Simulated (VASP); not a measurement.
# WS2 in VASP: notebook, part 2 of 2

VASP 6.6.1. The steps go on from the part before.

### Step 3. Single point, r2SCAN

This run uses another cell than the first one, of 18.08 Å³/atom.

File POSCAR:

```
WS2
1.0
    3.1563146294      0.0000000000      0.0000000000
   -1.5781573147      2.7334486514      0.0000000000
    0.0000000000      0.0000000000     18.8607911337
W S
3 6
Direct
    0.6666666667      0.3333333333      0.6597462187
    0.3333333333      0.6666666667      0.9841223945
    0.3333333333      0.6666666667      0.3353093809
    0.6666666667      0.3333333333      1.0669354560
    0.6666666667      0.3333333333      0.4181646387
    0.3333333333      0.6666666667      0.7425897250
    0.6666666667      0.3333333333      0.9012665470
    0.6666666667      0.3333333333      0.2524966449
    0.3333333333      0.6666666667      0.5769029843
```

File INCAR.step1:

```
SYSTEM = WS2
ALGO     = Normal         ! electronic algorithm
EDIFF    = 1E-4           ! SCF threshold, eV
ENCUT    = 520            ! plane-wave cutoff, eV
GGA      = PE             ! functional
ISMEAR   = 0              ! smearing method
LASPH    = .TRUE.         ! aspherical terms in the spheres
LCHARG   = .FALSE.        ! write CHGCAR
LREAL    = .FALSE.        ! projectors in reciprocal space
LWAVE    = .TRUE.         ! write WAVECAR
NBANDS   = 49             ! bands
NELM     = 80             ! most SCF steps
PREC     = Accurate       ! precision mode
SIGMA    = 0.02           ! smearing width, eV
```

File INCAR.step2:

```
SYSTEM = WS2
ALGO     = Normal         ! electronic algorithm
EDIFF    = 1E-7           ! SCF threshold, eV
ENCUT    = 520            ! plane-wave cutoff, eV
ISIF     = 2              ! what is computed and relaxed
ISMEAR   = 0              ! smearing method
ISTART   = 1            
LASPH    = .TRUE.         ! aspherical terms in the spheres
LCHARG   = .FALSE.        ! write CHGCAR
LMIXTAU  = .TRUE.       
LREAL    = .FALSE.        ! projectors in reciprocal space
LWAVE    = .FALSE.        ! write WAVECAR
METAGGA  = R2SCAN         ! meta-GGA
NBANDS   = 49             ! bands
NELM     = 80             ! most SCF steps
PREC     = Accurate       ! precision mode
SIGMA    = 0.02           ! smearing width, eV
```

File KPOINTS:

```
k-points
0
G
  12 12 1
  0 0 0
```

Potentials or basis: VASP PAW PBE potentials, release 64 (W_sv, S).

Run with:

```console
cat potpaw_PBE.64/W_sv/POTCAR potpaw_PBE.64/S/POTCAR > POTCAR
cp INCAR.step1 INCAR
mpirun -np 1 vasp_std > vasp.out
cp INCAR.step2 INCAR
mpirun -np 1 vasp_std > vasp.out
```

OUTCAR:

```text
SYSTEM = WS2
   EDIFF = 1E-7
   ENCUT = 520
   ISIF = 2
   ISMEAR = 0
   ISTART = 1
   LASPH = .TRUE.
   LREAL = .FALSE.
   METAGGA = R2SCAN
   NELM = 80
   PREC = Accurate

 ion  position               nearest neighbor table
   1  0.667  0.333  0.660-   9 2.40   9 2.40   9 2.40   6 2.40   6 2.40   6 2.40
   2  0.333  0.667  0.984-   4 2.40   4 2.40   4 2.40   7 2.40   7 2.40   7 2.40
   3  0.333  0.667  0.335-   8 2.40   8 2.40   8 2.40   5 2.40   5 2.40   5 2.40
   4  0.667  0.333  0.067-   2 2.40   2 2.40   2 2.40
   5  0.667  0.333  0.418-   3 2.40   3 2.40   3 2.40
   6  0.333  0.667  0.743-   1 2.40   1 2.40   1 2.40
   7  0.667  0.333  0.901-   2 2.40   2 2.40   2 2.40
   8  0.667  0.333  0.252-   3 2.40   3 2.40   3 2.40
   9  0.333  0.667  0.577-   1 2.40   1 2.40   1 2.40

  LATTYP: Found a hexagonal cell.
 ALAT       =     3.1563146294
 C/A-ratio  =     5.9755738411

  Lattice vectors:

 A1 = (   3.1563146294,   0.0000000000,   0.0000000000)
 A2 = (  -1.5781573147,   2.7334486514,   0.0000000000)
 A3 = (   0.0000000000,   0.0000000000,  18.8607911337)

[... 189 lines left out ...]

 k-point     1 :       0.0000    0.0000    0.0000
  band No.  band energies     occupation
      1     -69.4754      2.00000
      2     -69.4748      2.00000
      3     -69.4746      2.00000
      4     -33.0874      2.00000
      5     -33.0873      2.00000
      6     -33.0866      2.00000
[... 977 lines left out ...]
     48      10.9535      0.00000
     49      12.3023      0.00000

------------------------ aborting loop because EDIFF is reached ----------------------------------------

  FORCE on cell =-STRESS in cart. coord.  units (eV):
  Direction    XX          YY          ZZ          XY          YZ          ZX
  --------------------------------------------------------------------------------------
  -------------------------------------------------------------------------------------
  Total        3.2920185      3.2920185      3.1266021      0.0000000      0.0000000      0.0000000
  in kB       32.4131869     32.4131869     30.7844985      0.0000000      0.0000000      0.0000000
  external PRESSURE =      31.8702908 kB  Pullay stress =       0.0000000 kB

 VOLUME and BASIS-vectors are now :
 -----------------------------------------------------------------------------
  energy-cutoff  :      520.00
  volume of cell :      162.72
      direct lattice vectors                 reciprocal lattice vectors
     3.156314629  0.000000000  0.000000000     0.316825196  0.182919112  0.000000000
    -1.578157315  2.733448651  0.000000000     0.000000000  0.365838224  0.000000000
     0.000000000  0.000000000 18.860791134     0.000000000  0.000000000  0.053020045

 POSITION                                       TOTAL-FORCE (eV/Angst)
 -----------------------------------------------------------------------------------
      1.57816      0.91115     12.44334         0.000000      0.000000     -0.000022
     -0.00000      1.82230     18.56133        -0.000000      0.000000     -0.000167
     -0.00000      1.82230      6.32420         0.000000      0.000000      0.000224
      1.57816      0.91115      1.26246        -0.000000     -0.000000      0.018710
      1.57816      0.91115      7.88692        -0.000000      0.000000      0.017698
     -0.00000      1.82230     14.00583        -0.000000      0.000000      0.016223
      1.57816      0.91115     16.99860        -0.000000     -0.000000     -0.016744
      1.57816      0.91115      4.76229        -0.000000     -0.000000     -0.018600
     -0.00000      1.82230     10.88085        -0.000000      0.000000     -0.017322
 -----------------------------------------------------------------------------------
    total drift:                                0.000000      0.000000      0.001451

  FREE ENERGIE OF THE ION-ELECTRON SYSTEM (eV)
  ---------------------------------------------------
  free  energy   TOTEN  =      -210.1106273096 eV

  energy  without entropy=     -210.1106273096  energy(sigma->0) =     -210.11062731
```

It took 20 min on 1 thread of Intel Xeon 8259CL, shared host; peak memory 0.37 GiB.

What came out:

```
Free energy            : -210.1106 eV
Pressure               : 3.2 GPa
Largest force          : 0.019 eV/Å
Band gap on the k mesh : 1.25 eV (least direct gap 1.98 eV)
```

Forces in eV/Å, atoms in the order of the input:
```
W    0.000  0.000  0.000
W    0.000  0.000  0.000
W    0.000  0.000  0.000
S    0.000  0.000  0.019
S    0.000  0.000  0.018
S    0.000  0.000  0.016
S    0.000  0.000 -0.017
S    0.000  0.000 -0.019
S    0.000  0.000 -0.017
```

Caveat: the cell stands under pressure; the PAW data sets were made with another functional, which shifts forces and pressure a little; spin-orbit coupling is left out, which moves the levels of the heavy elements.

### Step 4. Single point, r2SCAN

This run uses another cell than the first one.

File POSCAR:

```
WS2
1.0
    3.1814541812      0.0000000000      0.0000000000
   -1.5907270906      2.7552201419      0.0000000000
    0.0000000000      0.0000000000     28.6961980389
W S
3 6
Direct
    0.6666666667      0.3333333333      0.6597159259
    0.3333333333      0.6666666667      0.8874820189
    0.3333333333      0.6666666667      0.4319799876
    0.6666666667      0.3333333333      0.9418083258
    0.6666666667      0.3333333333      0.4863292593
    0.3333333333      0.6666666667      0.7140622935
    0.6666666667      0.3333333333      0.8331337775
    0.6666666667      0.3333333333      0.3776530029
    0.3333333333      0.6666666667      0.6053693986
```

File INCAR.step1:

```
SYSTEM = WS2
ALGO = Normal ; EDIFF = 1E-4
ENCUT = 520 ; GGA = PE
ISMEAR = 0 ; LASPH = .TRUE.
LCHARG = .FALSE. ; LREAL = .FALSE.
LWAVE = .TRUE. ; NBANDS = 49
NELM = 60 ; PREC = Accurate
SIGMA = 0.02
```

File INCAR.step2:

```
SYSTEM = WS2
ALGO = Normal ; EDIFF = 1E-6
ENCUT = 520 ; ISIF = 2
ISMEAR = 0 ; ISTART = 1
LASPH = .TRUE. ; LCHARG = .FALSE.
LMIXTAU = .TRUE. ; LREAL = .FALSE.
LWAVE = .FALSE. ; METAGGA = R2SCAN
NBANDS = 49 ; NELM = 60
PREC = Accurate ; SIGMA = 0.02
```

KPOINTS is that of step 3.

Run with:

```console
cat potpaw_PBE.64/W_sv/POTCAR potpaw_PBE.64/S/POTCAR > POTCAR
cp INCAR.step1 INCAR
mpirun -np 1 vasp_std > vasp.out
cp INCAR.step2 INCAR
mpirun -np 1 vasp_std > vasp.out
```

Run time: 39 min. Hardware: 1 thread of Intel Xeon 8259CL, shared host; peak memory 0.48 GiB.

Results (log left out):

```yaml
Free_energy: -210.2055 eV
Largest_force: 0.022 eV/Å
Band_gap_on_the_k_mesh: 1.50 eV (least direct gap 1.89 eV)
```

Forces on the atoms (eV/Å):
```
W    0.000  0.000  0.000
W    0.000  0.000  0.001
W    0.000  0.000 -0.001
S    0.000  0.000  0.022
S    0.000  0.000  0.021
S    0.000  0.000  0.022
S    0.000  0.000 -0.022
S    0.000  0.000 -0.021
S    0.000  0.000 -0.022
```

Levels at points of the mesh, in eV from the valence-band top:
```csv
k point,band 36,band 37,band 38,band 39,band 40,band 41,band 42,band 43
"(0.00, 0.00, 0.00)",-2.08,-0.65,-0.29,0.00,2.66,2.66,2.66,2.66
"(0.50, 0.00, 0.00)",-1.81,-1.44,-1.40,-1.37,2.58,2.59,2.60,3.00
```

Caveat: there is no dipole correction, which matters where the two faces differ; the PAW data sets were made with another functional, which shifts forces and pressure a little; spin-orbit coupling is left out, which moves the levels of the heavy elements.

### Step 5. Single point, r2SCAN

This run uses another cell than the first one.

File POSCAR:

```
WS2
1.0
    3.1814541715      0.0000000000      0.0000000000
   -1.5907270858      2.7552201335      0.0000000000
    0.0000000000      0.0000000000     28.6961977003
W S
3 6
Direct
    0.6666666667      0.3333333333      0.6597159258
    0.3333333333      0.6666666667      0.8874820222
    0.3333333333      0.6666666667      0.4319799844
    0.6666666667      0.3333333333      0.9418083297
    0.6666666667      0.3333333333      0.4863292567
    0.3333333333      0.6666666667      0.7140622939
    0.6666666667      0.3333333333      0.8331337803
    0.6666666667      0.3333333333      0.3776529989
    0.3333333333      0.6666666667      0.6053693980
```

INCAR.step1 is that of step 4.

INCAR.step2 is that of step 4.

KPOINTS is that of step 4.

Run with:

```console
cat potpaw_PBE.64/W_sv/POTCAR potpaw_PBE.64/S/POTCAR > POTCAR
cp INCAR.step1 INCAR
mpirun -np 1 vasp_std > vasp.out
cp INCAR.step2 INCAR
mpirun -np 1 vasp_std > vasp.out
```

Run time: 10 min. Hardware: 1 thread of Intel Xeon 6975P-C (Granite Rapids), shared host; peak memory 0.46 GiB.

Results (log left out):

| Quantity | Value |
| --- | --- |
| Free energy | -210.2055 eV |
| Largest force | 0.022 eV/Å |
| Band gap on the k mesh | 1.50 eV (least direct gap 1.89 eV) |

Forces in eV/Å, atoms in the order of the input:
```
W    0.000  0.000  0.000
W    0.000  0.000  0.001
W    0.000  0.000 -0.001
S    0.000  0.000  0.022
S    0.000  0.000  0.021
S    0.000  0.000  0.022
S    0.000  0.000 -0.022
S    0.000  0.000 -0.021
S    0.000  0.000 -0.022
```

Levels at points of the mesh, in eV from the valence-band top:
```
           k point  band 37  band 38  band 39  band 40  band 41  band 42
(0.00, 0.00, 0.00)    -0.65    -0.29     0.00     2.66     2.66     2.66
(0.50, 0.00, 0.00)    -1.44    -1.40    -1.37     2.58     2.59     2.60
```

Caveat: there is no dipole correction, which matters where the two faces differ; the PAW data sets were made with another functional, which shifts forces and pressure a little; spin-orbit coupling is left out, which moves the levels of the heavy elements.

### Step 6. Overview

```csv
cell,k mesh,gap on the mesh (eV),pressure (GPa),largest force (eV/Å)
"a = 3.122, b = 3.122, c = 18.094 Å, angles 90.0, 90.0, 120.0°, 9 atoms, atomic positions A",12 × 12 × 2,0.89,8.2,0.02
"a = 3.156, b = 3.156, c = 18.861 Å, angles 90.0, 90.0, 120.0°, 9 atoms, atomic positions B",12 × 12 × 1,1.25,3.2,0.02
"a = 3.181, b = 3.181, c = 28.696 Å, angles 90.0, 90.0, 120.0°, 9 atoms, atomic positions C",12 × 12 × 1,1.50,-,0.02
```

Alike in all rows: task single point; level r2SCAN; potentials or basis VASP PAW PBE potentials, release 64 (W_sv, S); no spin polarisation; cutoff (eV) 520; smearing gaussian 0.02 eV.

Caveats: the PAW data sets were made with another functional, which shifts forces and pressure a little; spin-orbit coupling is left out, which moves the levels of the heavy elements; the cell stands under pressure (at least some runs); there is no dipole correction, which matters where the two faces differ (at least some runs).

Absolute energies hang on the potentials; compare differences alone.
